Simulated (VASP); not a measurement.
# PrHRh3 (Cmmm) in VASP: relaxation of cell and atoms with PBE

Aim: the relaxation of cell and atoms of PrHRh3 with PBE.

Program: VASP 6.6.1. These are calculated values, not measurements. Logs are shortened: lines on timing, memory, paths and dates and some standing lists are left out, and cuts for length are marked.

## Step 1: The cell of the first run

The structure is orthorhombic, space group Cmmm (No. 65). Conventional cell: a = 4.061 Å, b = 8.809 Å, c = 4.832 Å, α = 90.00°, β = 90.00°, γ = 90.00°. Pr (site symmetry mmm) has 6 Rh at 2.42 Å and 4 H at 3.16 Å within 3.2 Å. Within 2.7 Å of H (site symmetry mmm) lie 2 Rh at 2.03 Å. Rh (site symmetry 2/m) has 2 Rh at 2.03 Å and 2 Pr at 2.42 Å within 2.7 Å. Within 2.7 Å of Rh (site symmetry mmm) lie 2 H at 2.03 Å and 2 Pr at 2.42 Å.

The cell was generated, and may not be a known phase.

## Step 2: Relaxation of cell and atoms, PBE

Input file INCAR:

```
  PREC = Accurate
  ENCUT = 500
  EDIFF = 1E-7
  ISMEAR = 0
  SIGMA = 0.2
  LREAL = F
  LASPH = T
  NELM = 200
  ALGO = Normal
  ISIF = 3
  LWAVE = F
  LCHARG = F
  GGA = PE
  IBRION = 2
  NSW = 36
  EDIFFG = -0.08
  GGA_COMPAT = F
  NELMIN = 4
  LMAXMIX = 6
```

Input file KPOINTS:

```
Automatic mesh
0
Gamma
  4 4 4
```

Input file POSCAR:

```
PrHRh3
1.0
    2.0303080500     -4.4044478300      0.0000000000
    2.0303080500      4.4044478300      0.0000000000
    0.0000000000      0.0000000000      4.8319130700
Pr H Rh
1 1 3
Direct
    0.0000000000      0.0000000000      0.0000000000
    0.5000000000      0.5000000000      0.5000000000
    0.0000000000      0.5000000000      0.0000000000
    0.5000000000      0.0000000000      0.0000000000
    0.0000000000      0.0000000000      0.5000000000
```

Potentials or basis: VASP PAW PBE potentials, release 64 (Pr_3, H, Rh_pv), 4f in core.

On the command line:

```sh
cat potpaw_PBE.64/Pr_3/POTCAR potpaw_PBE.64/H/POTCAR potpaw_PBE.64/Rh_pv/POTCAR > POTCAR
mpirun -np 1 vasp_std > vasp.out
```

OUTCAR:

```text
PREC = Accurate
   ENCUT = 500
   EDIFF = 1E-7
   ISMEAR = 0
   LREAL = F
   LASPH = T
   NELM = 200
   ISIF = 3
   GGA = PE
   IBRION = 2
   NSW = 36
   EDIFFG = -0.08
   NELMIN = 4

 ion  position               nearest neighbor table
   1  0.000  0.000  0.000-   5 2.42   5 2.42   3 2.42   4 2.42   3 2.42   4 2.42
   2  0.500  0.500  0.500-   5 2.03   5 2.03
   3  0.000  0.500  0.000-   4 2.03   4 2.03   1 2.42   1 2.42
   4  0.500  0.000  0.000-   3 2.03   3 2.03   1 2.42   1 2.42
   5  0.000  0.000  0.500-   2 2.03   2 2.03   1 2.42   1 2.42

  LATTYP: Found a base centered orthorhombic cell.
 ALAT       =     4.0606161000
 B/A-ratio  =     2.1693495379
 C/A-ratio  =     1.1899457991

  Lattice vectors:

 A1 = (   2.0303080500,  -4.4044478300,   0.0000000000)
 A2 = (   2.0303080500,   4.4044478300,   0.0000000000)
 A3 = (   0.0000000000,   0.0000000000,   4.8319130700)

Analysis of symmetry for initial positions (statically):
=====================================================================
 Subroutine PRICEL returns:
 Original cell was already a primitive cell.

 Routine SETGRP: Setting up the symmetry group for a
 base centered orthorhombic supercell.

 Subroutine GETGRP returns: Found  8 space group operations
 (whereof  8 operations were pure point group operations)
 out of a pool of  8 trial point group operations.

The static configuration has the point symmetry D_2h.

Analysis of symmetry for dynamics (positions and initial velocities):
=====================================================================
 Subroutine PRICEL returns:
 Original cell was already a primitive cell.

 Routine SETGRP: Setting up the symmetry group for a
 base centered orthorhombic supercell.

 Subroutine GETGRP returns: Found  8 space group operations
 (whereof  8 operations were pure point group operations)
 out of a pool of  8 trial point group operations.

The dynamic configuration has the point symmetry D_2h.

 Subroutine INISYM returns: Found  8 space group operations
 (whereof  8 operations are pure point group operations),
 and found     1 'primitive' translations

----------------------------------------------------------------------------------------

                                     Primitive cell

  volume of cell :      86.4177

  direct lattice vectors                    reciprocal lattice vectors
     2.030308050 -4.404447830  0.000000000     0.246268048 -0.113521608  0.000000000
     2.030308050  4.404447830  0.000000000     0.246268048  0.113521608  0.000000000
     0.000000000  0.000000000  4.831913070     0.000000000  0.000000000  0.206957366

  length of vectors
     4.849877469  4.849877469  4.831913070     0.271173573  0.271173573  0.206957366

  position of ions in fractional coordinates (direct lattice)
     0.000000000  0.000000000  0.000000000
     0.500000000  0.500000000  0.500000000
     0.000000000  0.500000000  0.000000000
     0.500000000  0.000000000  0.000000000
     0.000000000  0.000000000  0.500000000

  ion indices of the primitive-cell ions
   primitive index   ion index
                 1           1
                 2           2
                 3           3
                 4           4
                 5           5

----------------------------------------------------------------------------------------

 KPOINTS: Automatic mesh

Automatic generation of k-mesh.
 Grid dimensions read from file:
 generate k-points for:    4    4    4

 Generating k-lattice:

  Cartesian coordinates                     Fractional coordinates (reciprocal lattice)
     0.061567012 -0.028380402  0.000000000     0.250000000  0.000000000  0.000000000
     0.061567012  0.028380402  0.000000000     0.000000000  0.250000000  0.000000000
     0.000000000  0.000000000  0.051739341     0.000000000  0.000000000  0.250000000

  Length of vectors
     0.067793393  0.067793393  0.051739341

  Shift w.r.t. Gamma in fractional coordinates (k-lattice)
     0.000000000  0.000000000  0.000000000

 Subroutine IBZKPT returns following result:
 ===========================================

 Found     21 irreducible k-points:

 Following reciprocal coordinates:
            Coordinates               Weight
  0.000000  0.000000  0.000000      1.000000
  0.250000  0.000000  0.000000      4.000000
  0.500000  0.000000  0.000000      2.000000
  0.250000  0.250000  0.000000      2.000000
  0.500000  0.250000  0.000000      4.000000
 -0.250000  0.250000  0.000000      2.000000
[... 13 lines left out ...]
 -0.250000  0.250000  0.500000      2.000000
  0.500000  0.500000  0.500000      1.000000
   k-points           NKPTS =     21   k-points in BZ     NKDIM =     21   number of bands    NBANDS=     34
   number of dos      NEDOS =    301   number of ions     NIONS =      5
   total plane-waves  NPLWV =  46656
   dimension x,y,z NGX =    36 NGY =   36 NGZ =   36
   dimension x,y,z NGXF=    72 NGYF=   72 NGZF=   72
   ions per type =               1   1   3
   NGX,Y,Z   is equivalent  to a cutoff of  12.34, 12.34, 12.39 a.u.
   NGXF,Y,Z  is equivalent  to a cutoff of  24.68, 24.68, 24.77 a.u.
 SYSTEM =  unknown system
   PREC   = accura    normal or accurate (medium, high low for compatibility)
   ISTART =      0    job   : 0-new  1-cont  2-samecut
   ICHARG =      2    charge: 1-file 2-atom 10-const
   ISPIN  =      1    spin polarized calculation?
   LNONCOLLINEAR =      F non collinear calculations
   LSORBIT =      F    spin-orbit coupling
   LASPH  =      T    aspherical Exc in radial PAW
   ENCUT  =  500.0 eV  36.75 Ry    6.06 a.u.   8.84  8.84  8.81*2*pi/ulx,y,z
   NELM   =    200;   NELMIN=  4; NELMDL= -5     # of ELM steps
   EDIFF  = 0.1E-06   stopping-criterion for ELM
   LREAL  =      F    real-space projection
   EDIFFG = -.8E-01   stopping-criterion for IOM
   NSW    =     36    number of steps for IOM
   IBRION =      2    ionic relax: 0-MD 1-quasi-New 2-CG
   NFREE  =      1    steps in history (QN), initial steepest desc. (CG)
   ISIF   =      3    stress and relaxation
   ISYM   =      2    0-nonsym 1-usesym 2-fastsym
   POTIM  = 0.5000    time-step for ionic-motion
   TEBEG  =    0.0;   TEEND  =   0.0 temperature during run
   PSTRESS=    0.0 pullay stress
   NELECT =      57.0000    total number of electrons
   NUPDOWN=      -1.0000    fix difference up-down
   EMIN   =  10.00;   EMAX   =-10.00  energy-range for DOS
   EFERMI =   0.00;   METHOD = LEGACY
   ISMEAR =     0;   SIGMA  =   0.20  broadening in eV -4-tet -1-fermi 0-gaus
   EFERMI_NEDOS =   21; number of points for ismear=-14 and -15
   IALGO  =     38    algorithm
   IMIX   =      4    mixing-type and parameters
     AMIX     =   0.40;   BMIX     =  1.00
     AMIX_MAG =   1.60;   BMIX_MAG =  1.00
  volume/ion in A,a.u.               =      17.28       116.64
  Fermi-wavevector in a.u.,A,eV,Ry     =   1.425057  2.692968 27.630546  2.030788
  Thomas-Fermi vector in A             =   2.545482
   LORBIT       =      0    0 simple, 1 ext, 2 COOP (PROOUT), +10 PAW based schemes
   GGA     = PE    functional components
   LHFCALC =     F    Hartree Fock is set to
   AEXX    =    0.0000 exact exchange contribution
   IVDW    =     0    specifies the selected vdW correction
   LEPSILON=     F    determine dielectric tensor
   LRPA    =     F    only Hartree local field effects (RPA)
 conjugate gradient relaxation of ions
 non-spin polarized calculation
 Gauss-broadening in eV      SIGMA  =   0.20
  energy-cutoff  :      500.00
  volume of cell :       86.42
 maximum number of plane-waves:      2208
   NGX = 17   NGY = 17   NGZ = 17

--------------------------------------- Ionic step        1  -------------------------------------------

 number of electron      57.0000006 magnetization

 Free energy of the ion-electron system (eV)
  ---------------------------------------------------
  ext. energy  EPLUGINS =         0.00000000
  ---------------------------------------------------
  free energy    TOTEN  =       -19.11253085 eV

  energy without entropy =      -19.05327160  energy(sigma->0) =      -19.08290122

 E-fermi :   6.2738     XC(G=0): -11.0809

 val. band max:        6.2445967305   @ k =   0.5000   0.5000   0.2500
 cond. band min:       6.2850503256   @ k =  -0.2500   0.2500   0.2500
 fundamental gap:      0.0404535951
 Fermi energy:         6.2738414842

 k-point     1 :       0.0000    0.0000    0.0000
  band No.  band energies     occupation
      1     -43.7829      2.00000
      2     -41.0221      2.00000
      3     -40.5564      2.00000
      4     -40.3966      2.00000
      5     -39.9382      2.00000
      6     -39.8643      2.00000
[... 876 lines left out ...]
  FREE ENERGIE OF THE ION-ELECTRON SYSTEM (eV)
  ---------------------------------------------------
  free  energy   TOTEN  =       -23.7283578698 eV

  energy  without entropy=      -23.6062022529  energy(sigma->0) =      -23.66728006

 E-fermi :   3.2021     XC(G=0):  -9.5730

 val. band max:        3.1755521108   @ k =   0.5000   0.2500   0.0000
 cond. band min:       3.2797218189   @ k =   0.0000   0.0000   0.2500
 fundamental gap:      0.1041697081
 Fermi energy:         3.2020826881

 k-point     1 :       0.0000    0.0000    0.0000
  band No.  band energies     occupation
      1     -43.5673      2.00000
      2     -42.4498      2.00000
      3     -42.4435      2.00000
      4     -42.3627      2.00000
      5     -42.3566      2.00000
      6     -42.2286      2.00000
[... 766 lines left out ...]
     33       4.7381      0.00000
     34       4.8635      0.00000

[... ionic steps 4 to 7 ...]

--------------------------------------- Ionic step        8  -------------------------------------------

 number of electron      57.0000041 magnetization

------------------------ aborting loop because EDIFF is reached ----------------------------------------

  FORCE on cell =-STRESS in cart. coord.  units (eV):
  Direction    XX          YY          ZZ          XY          YZ          ZX
  --------------------------------------------------------------------------------------
  -------------------------------------------------------------------------------------
  Total        0.2033292      0.8426068     -1.1516145      0.0000000      0.0000000      0.0000000
  in kB        2.5889379     10.7286951    -14.6632103      0.0000000      0.0000000      0.0000000
  external PRESSURE =      -0.4485257 kB  Pullay stress =       0.0000000 kB
[... 63 lines left out ...]
  energy  without entropy=      -23.9746677927  energy(sigma->0) =      -24.05367958

--------------------------------------- Ionic step       10  -------------------------------------------

 number of electron      57.0000017 magnetization

 Free energy of the ion-electron system (eV)
  ---------------------------------------------------
  ext. energy  EPLUGINS =         0.00000000
  ---------------------------------------------------
  free energy    TOTEN  =       -24.13358327 eV

  energy without entropy =      -23.97443785  energy(sigma->0) =      -24.05401056

 E-fermi :   2.7394     XC(G=0):  -9.2314

 val. band max:        2.7325566420   @ k =   0.5000   0.2500   0.0000
 cond. band min:       2.7477297541   @ k =   0.5000   0.2500   0.2500
 fundamental gap:      0.0151731121
 Fermi energy:         2.7394200128

 k-point     1 :       0.0000    0.0000    0.0000
  band No.  band energies     occupation
      1     -44.7005      2.00000
      2     -42.9804      2.00000
      3     -42.9466      2.00000
      4     -42.7829      2.00000
      5     -42.7480      2.00000
      6     -42.6994      2.00000
[... 798 lines left out ...]
  FREE ENERGIE OF THE ION-ELECTRON SYSTEM (eV)
  ---------------------------------------------------
  free  energy   TOTEN  =       -24.1335832653 eV

  energy  without entropy=      -23.9744378482  energy(sigma->0) =      -24.05401056

 reached required accuracy - stopping structural energy minimisation
```

Wall time 4.4 min (1 thread of Intel Xeon 6975P-C (Granite Rapids), shared host); peak memory 0.25 GiB.

What came out:

| Quantity | Value |
| --- | --- |
| Free energy | -24.1336 eV |
| Relaxed volume | 25.20 Å³/atom |
| Relaxed cell | a = 5.821 Å, b = 5.821 Å, c = 5.199 Å, α = 90.00°, β = 90.00°, γ = 134.34° |
| Space group after relaxing (to 0.1 Å) | Cmmm (No. 65) |
| Energy gained by relaxing | 1004.2 meV/atom |
| Ionic steps | 10 |
| Pressure after relaxing | -0.2 GPa |
| Band gap on the k mesh | zero (an odd number of electrons rules out a gap without spin polarisation) |

The path:
```csv
step,energy change (eV),largest force (eV/Å),pressure (GPa),volume (Å³)
1,0.0000,0.0000,54.52,86.42
2,-1.2319,0.0000,-9.17,179.86
3,-4.6158,0.0000,-0.75,121.79
4,-4.6425,0.0000,0.49,119.58
5,-4.6486,0.0000,1.72,117.61
6,-4.9438,0.0000,0.31,122.52
7,-5.0049,0.0000,-0.05,126.48
8,-5.0075,0.0000,-0.04,125.83
9,-5.0202,0.0000,-0.21,125.96
10,-5.0211,0.0000,-0.24,125.99
```

Final structure:
```cif
data_structure
_symmetry_space_group_name_H-M 'P 1'
_symmetry_Int_Tables_number 1
_cell_length_a 5.8209
_cell_length_b 5.8209
_cell_length_c 5.1990
_cell_angle_alpha 90.000
_cell_angle_beta 90.000
_cell_angle_gamma 134.339
_cell_volume 125.99
loop_
_atom_site_label
_atom_site_type_symbol
_atom_site_fract_x
_atom_site_fract_y
_atom_site_fract_z
_atom_site_occupancy
Pr1 Pr 0.00000 0.00000 0.00000 1
H1 H 0.50000 0.50000 0.50000 1
Rh1 Rh 0.00000 0.50000 0.00000 1
Rh2 Rh 0.50000 0.00000 0.00000 1
Rh3 Rh 0.00000 0.00000 0.50000 1
```

Caveat: the k points lie up to 0.38 Å⁻¹ apart in the final cell, too coarse for converged energies and pressures of a metal; the volume moved by over 15 % at a fixed basis, so the end points are rough; spin-orbit coupling is left out, which moves the levels of the heavy elements; the 4f electrons are frozen in the core, so they carry no moment and show no levels.
